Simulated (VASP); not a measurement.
A run of VASP 6.6.1 is set up as follows.

INCAR

```
SYSTEM = NaF
PREC = Accurate
ENCUT = 600
EDIFF = 1E-8
ISMEAR = 0
SIGMA = 0.01
LREAL = .False.
LASPH = .True.
NELM = 100
ALGO = Normal
ISIF = 3
LWAVE = .False.
LCHARG = .False.
GGA = PS
NBANDS = 14
IBRION = 6
NFREE = 2
POTIM = 0.015
NSW = 1
```

Contents of KPOINTS:

```
regular mesh
0
Gamma
  8 8 8
  0 0 0
```

POSCAR

```
NaF
1.0
    0.0000000000      2.2042073840      2.2042073840
    2.2042073840      0.0000000000      2.2042073840
    2.2042073840      2.2042073840      0.0000000000
Na F
1 1
Direct
    0.0000000000      0.0000000000      0.0000000000
    0.5000000000      0.5000000000      0.5000000000
```

Potentials or basis: VASP PAW PBE potentials, release 64 (Na_pv, F).

Command:

```console
$ cat potpaw_PBE.64/Na_pv/POTCAR potpaw_PBE.64/F/POTCAR > POTCAR
$ mpirun -np 1 vasp_std > vasp.out
```

(1) Estimate the elastic constants C11, C12, C44.

(2) Estimate the Voigt bulk modulus.

(3) Estimate the highest phonon frequency at Γ, LO-TO splitting left out.

Answers

(1) 208, 35, 26 GPa.

(2) 93 GPa.

(3) 337 cm⁻¹.

Pressure term: the cell is under a pressure of 10.1 GPa, the mean of the first three numbers on OUTCAR's first "in kB" line. With IBRION = 6, VASP's tables follow a convention in which the nine constants of the upper-left block (C11, C12, …, C33) lack the cell's pressure, while stability, moduli and sound speeds follow from the slopes of stress against strain, which include it. So 10.1 GPa was added to those nine, and the others, such as C44, are unchanged. That makes C11 208 GPa in place of 198, and the Voigt bulk modulus 93 GPa in place of 83.

Caveat: the cell is under stress, which shifts elastic constants; the PAW data sets were made with another functional, which shifts forces and pressure a little.

Cost: the PBEsol elastic-constant run behind this (2 atoms in its input) needed 6.1 min on one MPI rank of AMD EPYC 7R13 (Zen 3). The host was shared with other jobs.
